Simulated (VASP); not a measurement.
Wanted: the native input for a VASP 6.6.1 run.

* Task: single point
* Functional: PBE
* Potentials or basis: VASP PAW PBE potentials, release 64 (Zr_sv, O, K_sv, Sr_sv)
* Cutoff: 520 eV
* k mesh: 4 × 4 × 2
* Occupations: fermi-dirac, width 0.1 eV
* Spin: no spin polarisation
* Dipole correction: no
* Further INCAR settings: ALGO = Normal; EDIFF = 1e-06; NBANDS = 59

The structure of K2SrZr2O7 lies in POSCAR:

```
K2SrZr2O7
1.0
    0.0094670000      4.0943350000      0.0027630000
    4.0786080000      0.0094670000      0.0245800000
    1.9768650000      2.0443500000    -11.1175660000
Zr O K Sr
2 7 2 1
Direct
    0.3986497108      0.3899436945      0.1955609065
    0.6062195476      0.5689557846      0.8104242347
    0.7028819939      0.6738770764      0.6352919300
    0.3280152298      0.3349907199      0.3674084218
    0.4779742652      0.4557950066      0.0023319029
    0.0611526200      0.6176133115      0.8293290006
    0.5788610448      0.0981544820      0.8288726175
    0.9119152347      0.3646960982      0.1859299825
    0.4091256158      0.9264074448      0.1677762479
    0.1995297131      0.2053653971      0.6113538865
    0.8228382116      0.8027963920      0.3837183640
   -0.0078536579      0.0262894284     -0.0023627929
```

The input as run:

INCAR

```
SYSTEM = K2SrZr2O7
PREC = Accurate ; ENCUT = 520
EDIFF = 1E-6 ; ISMEAR = -1
SIGMA = 0.1 ; LREAL = .False.
LASPH = .True. ; NELM = 100
ALGO = Normal ; ISIF = 2
LWAVE = .False. ; LCHARG = .False.
GGA = PE ; NBANDS = 59
```

KPOINTS

```
regular mesh
0
Gamma
  4 4 2
  0 0 0
```

Potentials or basis: VASP PAW PBE potentials, release 64 (Zr_sv, O, K_sv, Sr_sv).

The run is started by

```bash
$ cat potpaw_PBE.64/Zr_sv/POTCAR potpaw_PBE.64/O/POTCAR potpaw_PBE.64/K_sv/POTCAR potpaw_PBE.64/Sr_sv/POTCAR > POTCAR
$ mpirun -np 1 vasp_std > vasp.out
```

It gave:

```yaml
Pressure: 9.2 GPa
Largest_force: 3.474 eV/Å
Band_gap_on_the_k_mesh: zero (band 47 reaches 1.91 eV, above the bottom of band 48 at 1.63 eV)
```

Caveat: the k points lie up to 0.39 Å⁻¹ apart; forces of over 1 eV/Å act on the atoms, so gaps and moduli don't describe the material at rest.

Run time: 3.4 min on 1 thread of Intel(R) Xeon(R) 6975P-C (Granite Rapids), on a shared host, peak memory 0.38 GiB.
